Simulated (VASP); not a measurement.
## Si7Ge: single point with PBEsol

Crystal: Si7Ge.

```
Si Ge
1.0
     5.62923    0.00000    0.00000
     0.00000    5.62923    0.00000
     0.00000    0.00000    5.40744
Si Ge
7 1
Direct
  0.25260 0.25260 0.25260
  0.00000 0.50000 0.50000
  0.50000 0.50000 0.00000
  0.50000 0.00000 0.50000
  0.74740 0.25260 0.74740
  0.74740 0.74740 0.25260
  0.25260 0.74740 0.74740
  0.00000 0.00000 0.00000
```

* Program: VASP 6.6.1
* Task: single point
* Functional: PBEsol
* Potentials or basis: VASP PAW PBE potentials, release 64 (Si, Ge_d)
* Cutoff: 520 eV
* k mesh: 8 × 8 × 8
* Occupations: gaussian, width 0.03 eV
* Spin: no spin polarisation

| Item | Value |
| --- | --- |
| Pressure | -4.2 GPa |
| Largest force | 0.010 eV/Å |
| Band gap on the k mesh | 0.13 eV (least direct gap 0.15 eV) |

Forces in eV/Å, atoms in the order of the input:
```
Si  -0.004 -0.004  0.008
Si   0.000  0.000  0.000
Si   0.000  0.000  0.000
Si   0.000  0.000  0.000
Si   0.004 -0.004 -0.008
Si   0.004  0.004  0.008
Si  -0.004  0.004 -0.008
Ge   0.000  0.000  0.000
```

Stress tensor (GPa, compression positive):
```
-5.31  0.00  0.00
 0.00 -5.31  0.00
 0.00  0.00 -1.90
```

Levels at points of the mesh, in eV from the valence-band top:
| k point | band 17 | band 18 | band 19 | band 20 | band 21 | band 22 | band 23 | band 24 | band 25 | band 26 |
| --- | --- | --- | --- | --- | --- | --- | --- | --- | --- | --- |
| (0.00, 0.00, 0.00) | -2.83 | -2.80 | -0.25 | -0.25 | 0.00 | 0.15 | 0.38 | 0.60 | 0.68 | 0.68 |
| (0.50, 0.00, 0.00) | -3.73 | -2.01 | -1.96 | -1.86 | -1.81 | 0.93 | 1.10 | 2.80 | 2.81 | 3.76 |
| (0.50, 0.50, 0.00) | -3.61 | -1.78 | -1.66 | -1.60 | -1.60 | 1.81 | 1.81 | 1.86 | 2.06 | 4.40 |
| (0.00, 0.00, 0.50) | -3.52 | -2.19 | -2.19 | -2.08 | -2.08 | 0.61 | 0.77 | 2.85 | 2.88 | 4.29 |
| (0.50, 0.00, 0.50) | -3.83 | -1.49 | -1.38 | -1.31 | -1.30 | 2.15 | 2.16 | 2.19 | 2.42 | 4.17 |
| (0.50, 0.50, 0.50) | -1.46 | -1.28 | -1.16 | -1.16 | -1.04 | 0.59 | 1.00 | 1.00 | 1.06 | 2.88 |

Wall time 4.7 min on 1 thread of Intel(R) Xeon(R) Platinum 8488C (Sapphire Rapids), on a shared host, peak memory 0.46 GiB.

Caveat: the cell stands under tension; the PAW data sets were made with another functional, which shifts forces and pressure a little. A k mesh can miss the band edges.
